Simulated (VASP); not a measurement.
# SrO (Fm-3m) in VASP: further runs, part 2 of 2

VASP 6.6.1.

### Step 3. Single point, LDA

INCAR reads:

```
SYSTEM = SrO
  PREC = Accurate
  ENCUT = 600
  EDIFF = 1E-6
  ISMEAR = 0
  SIGMA = 0.01
  LREAL = .FALSE.
  LASPH = .TRUE.
  NELM = 120
  ALGO = Normal
  ISIF = 2
  LWAVE = .FALSE.
  LCHARG = .TRUE.
  LELF = .TRUE.
  LVHAR = .TRUE.
  NBANDS = 15
  GGA_COMPAT = .FALSE.
```

KPOINTS reads:

```
regular mesh
0
G
  8 8 8
  0 0 0
```

POSCAR reads:

```
SrO
1.0
    0.0000000000      2.5068614290      2.5068614290
    2.5068614290      0.0000000000      2.5068614290
    2.5068614290      2.5068614290      0.0000000000
Sr O
1 1
Direct
    0.0000000000      0.0000000000      0.0000000000
    0.5000000000      0.5000000000      0.5000000000
```

Potentials or basis: VASP PAW LDA potentials, release 64 (Sr_sv, O).

Run with:

```
> cat potpaw_LDA.64/Sr_sv/POTCAR potpaw_LDA.64/O/POTCAR > POTCAR
> mpirun -np 1 vasp_std > vasp.out
```

OUTCAR:

```text
SYSTEM = SrO
   PREC = Accurate
   ENCUT = 600
   EDIFF = 1E-6
   ISMEAR = 0
   LREAL = .FALSE.
   LASPH = .TRUE.
   NELM = 120
   ISIF = 2

 ion  position               nearest neighbor table
   1  0.000  0.000  0.000-   2 2.51   2 2.51   2 2.51   2 2.51   2 2.51   2 2.51
   2  0.500  0.500  0.500-   1 2.51   1 2.51   1 2.51   1 2.51   1 2.51   1 2.51

  LATTYP: Found a face centered cubic cell.
 ALAT       =     5.0137228580

  Lattice vectors:

 A1 = (   0.0000000000,   2.5068614290,   2.5068614290)
 A2 = (   2.5068614290,   0.0000000000,   2.5068614290)
 A3 = (   2.5068614290,   2.5068614290,   0.0000000000)

Analysis of symmetry for initial positions (statically):
=====================================================================
 Subroutine PRICEL returns:
 Original cell was already a primitive cell.

 Routine SETGRP: Setting up the symmetry group for a
 face centered cubic supercell.

 Subroutine GETGRP returns: Found 48 space group operations
 (whereof 48 operations were pure point group operations)
 out of a pool of 48 trial point group operations.

The static configuration has the point symmetry O_h .

Analysis of symmetry for dynamics (positions and initial velocities):
=====================================================================
 Subroutine PRICEL returns:
 Original cell was already a primitive cell.

 Routine SETGRP: Setting up the symmetry group for a
 face centered cubic supercell.

 Subroutine GETGRP returns: Found 48 space group operations
 (whereof 48 operations were pure point group operations)
 out of a pool of 48 trial point group operations.

The dynamic configuration has the point symmetry O_h .

 Subroutine INISYM returns: Found 48 space group operations
 (whereof 48 operations are pure point group operations),
 and found     1 'primitive' translations

----------------------------------------------------------------------------------------

                                     Primitive cell

  volume of cell :      31.5080

  direct lattice vectors                    reciprocal lattice vectors
     0.000000000  2.506861429  2.506861429    -0.199452588  0.199452588  0.199452588
     2.506861429  0.000000000  2.506861429     0.199452588 -0.199452588  0.199452588
     2.506861429  2.506861429  0.000000000     0.199452588  0.199452588 -0.199452588

  length of vectors
     3.545237432  3.545237432  3.545237432     0.345462016  0.345462016  0.345462016

  position of ions in fractional coordinates (direct lattice)
     0.000000000  0.000000000  0.000000000
     0.500000000  0.500000000  0.500000000

  ion indices of the primitive-cell ions
   primitive index   ion index
                 1           1
                 2           2

----------------------------------------------------------------------------------------

 KPOINTS: regular mesh

Automatic generation of k-mesh.
 Grid dimensions read from file:
 generate k-points for:    8    8    8

 Generating k-lattice:

  Cartesian coordinates                     Fractional coordinates (reciprocal lattice)
    -0.024931574  0.024931574  0.024931574     0.125000000  0.000000000  0.000000000
     0.024931574 -0.024931574  0.024931574     0.000000000  0.125000000  0.000000000
     0.024931574  0.024931574 -0.024931574     0.000000000  0.000000000  0.125000000

  Length of vectors
     0.043182752  0.043182752  0.043182752

  Shift w.r.t. Gamma in fractional coordinates (k-lattice)
     0.000000000  0.000000000  0.000000000

 Subroutine IBZKPT returns following result:
 ===========================================

 Found     29 irreducible k-points:

 Following reciprocal coordinates:
            Coordinates               Weight
  0.000000  0.000000  0.000000      1.000000
  0.125000  0.000000  0.000000      8.000000
  0.250000  0.000000  0.000000      8.000000
  0.375000  0.000000  0.000000      8.000000
  0.500000  0.000000  0.000000      4.000000
  0.125000  0.125000  0.000000      6.000000
[... 16 lines left out ...]
  0.500000  0.250000  0.125000     48.000000
 -0.375000  0.250000  0.125000     24.000000
 [... further k-points ...]
   k-points           NKPTS =     29   k-points in BZ     NKDIM =     29   number of bands    NBANDS=     15
   number of dos      NEDOS =    301   number of ions     NIONS =      2
   total plane-waves  NPLWV =  21952
   dimension x,y,z NGX =    28 NGY =   28 NGZ =   28
   dimension x,y,z NGXF=    56 NGYF=   56 NGZF=   56
   ions per type =               1   1
   NGX,Y,Z   is equivalent  to a cutoff of  13.13, 13.13, 13.13 a.u.
   NGXF,Y,Z  is equivalent  to a cutoff of  26.26, 26.26, 26.26 a.u.
 SYSTEM =  SrO
   PREC   = accura    normal or accurate (medium, high low for compatibility)
   ISTART =      0    job   : 0-new  1-cont  2-samecut
   ICHARG =      2    charge: 1-file 2-atom 10-const
   ISPIN  =      1    spin polarized calculation?
   LNONCOLLINEAR =      F non collinear calculations
   LSORBIT =      F    spin-orbit coupling
   LASPH  =      T    aspherical Exc in radial PAW
   ENCUT  =  600.0 eV  44.10 Ry    6.64 a.u.   7.08  7.08  7.08*2*pi/ulx,y,z
   NELM   =    120;   NELMIN=  2; NELMDL= -5     # of ELM steps
   EDIFF  = 0.1E-05   stopping-criterion for ELM
   LREAL  =      F    real-space projection
[... 7 lines left out ...]
   TEBEG  =    0.0;   TEEND  =   0.0 temperature during run
   PSTRESS=    0.0 pullay stress
   NELECT =      16.0000    total number of electrons
   NUPDOWN=      -1.0000    fix difference up-down
   EMIN   =  10.00;   EMAX   =-10.00  energy-range for DOS
   EFERMI =   0.00;   METHOD = LEGACY
   ISMEAR =     0;   SIGMA  =   0.01  broadening in eV -4-tet -1-fermi 0-gaus
   EFERMI_NEDOS =   21; number of points for ismear=-14 and -15
   IALGO  =     38    algorithm
   IMIX   =      4    mixing-type and parameters
     AMIX     =   0.40;   BMIX     =  1.00
     AMIX_MAG =   1.60;   BMIX_MAG =  1.00
  volume/ion in A,a.u.               =      15.75       106.31
  Fermi-wavevector in a.u.,A,eV,Ry     =   1.306094  2.468160 23.209934  1.705882
  Thomas-Fermi vector in A             =   2.436919
   LORBIT       =      0    0 simple, 1 ext, 2 COOP (PROOUT), +10 PAW based schemes
   GGA     = CA    functional components
   LHFCALC =     F    Hartree Fock is set to
   AEXX    =    0.0000 exact exchange contribution
   IVDW    =     0    specifies the selected vdW correction
   LEPSILON=     F    determine dielectric tensor
   LRPA    =     F    only Hartree local field effects (RPA)
 non-spin polarized calculation
 Gauss-broadening in eV      SIGMA  =   0.01
  energy-cutoff  :      600.00
  volume of cell :       31.51
 maximum number of plane-waves:      1067
   NGX = 15   NGY = 15   NGZ = 15

 number of electron      15.9999999 magnetization

 Free energy of the ion-electron system (eV)
  ---------------------------------------------------
  ext. energy  EPLUGINS =         0.00000000
  ---------------------------------------------------
  free energy    TOTEN  =       -13.37289413 eV

  energy without entropy =      -13.37289413  energy(sigma->0) =      -13.37289413

 E-fermi :   1.8107     XC(G=0): -10.8879

 val. band max:        1.7286303073   @ k =   0.0000   0.0000   0.0000
 cond. band min:       4.7575457568   @ k =   0.5000   0.5000   0.0000
 fundamental gap:      3.0289154495
 Fermi energy:         1.8107231006

 k-point     1 :       0.0000    0.0000    0.0000
  band No.  band energies     occupation
      1     -30.1166      2.00000
      2     -13.1276      2.00000
      3     -11.7481      2.00000
      4     -11.7481      2.00000
      5     -11.7481      2.00000
      6       1.7286      2.00000
      7       1.7286      2.00000
      8       1.7286      2.00000
      9       6.0906      0.00000
     10       7.9855      0.00000
     11       7.9855      0.00000
     12       7.9855      0.00000
     13      10.3902      0.00000
     14      10.3902      0.00000
     15      14.5123      0.00000
[... 397 lines left out ...]
 k-point    24 :      -0.3750    0.2500    0.1250
  band No.  band energies     occupation
      1     -29.8838      2.00000
      2     -14.5478      2.00000
      3     -12.2663      2.00000
      4     -12.0540      2.00000
      5     -10.8390      2.00000
      6       0.0107      2.00000
      7       0.7812      2.00000
      8       0.8994      2.00000
      9       8.2494      0.00000
     10       8.6271      0.00000
     11      11.6500      0.00000
     12      11.6689      0.00000
     13      14.0563      0.00000
     14      15.3876      0.00000
     15      15.8126      0.00000

 [... further k-points ...]
[... 5 lines left out ...]
  --------------------------------------------------------------------------------------
  -------------------------------------------------------------------------------------
  Total        0.8289713      0.8289713      0.8289713     -0.0000000      0.0000000      0.0000000
  in kB       42.1530594     42.1530594     42.1530594     -0.0000000      0.0000000      0.0000000
  external PRESSURE =      42.1530594 kB  Pullay stress =       0.0000000 kB

 VOLUME and BASIS-vectors are now :
 -----------------------------------------------------------------------------
  energy-cutoff  :      600.00
  volume of cell :       31.51
      direct lattice vectors                 reciprocal lattice vectors
     0.000000000  2.506861429  2.506861429    -0.199452588  0.199452588  0.199452588
     2.506861429  0.000000000  2.506861429     0.199452588 -0.199452588  0.199452588
     2.506861429  2.506861429  0.000000000     0.199452588  0.199452588 -0.199452588

 POSITION                                       TOTAL-FORCE (eV/Angst)
 -----------------------------------------------------------------------------------
      0.00000      0.00000      0.00000        -0.000000     -0.000000     -0.000000
      2.50686      2.50686      2.50686         0.000000      0.000000      0.000000
 -----------------------------------------------------------------------------------
    total drift:                                0.000000      0.000000      0.000000

  FREE ENERGIE OF THE ION-ELECTRON SYSTEM (eV)
  ---------------------------------------------------
  free  energy   TOTEN  =       -13.3728941262 eV

  energy  without entropy=      -13.3728941262  energy(sigma->0) =      -13.37289413
```

stdout:

```text
POSCAR found type information on POSCAR SrO
 POSCAR found :  2 types and       2 ions
 scaLAPACK will be used
 LDA part: xc-table for (Slater(with rela. corr.)+CA(PZ))
 , standard interpolation
 POSCAR, INCAR and KPOINTS ok, starting setup
 FFT: planning ... GRIDC
 FFT: planning ... GRID_SOFT
 FFT: planning ... GRID
 WAVECAR not read
 entering main loop
```

It took 15 s on 1 thread of Intel Xeon 8481C, shared host; peak memory 0.15 GiB.

Results:

- Free energy: -13.3729 eV
- Pressure: 4.2 GPa
- Band gap on the k mesh: 3.03 eV (least direct gap 3.05 eV)

Caveat: the cell stands under pressure. A k mesh can miss the band edges.
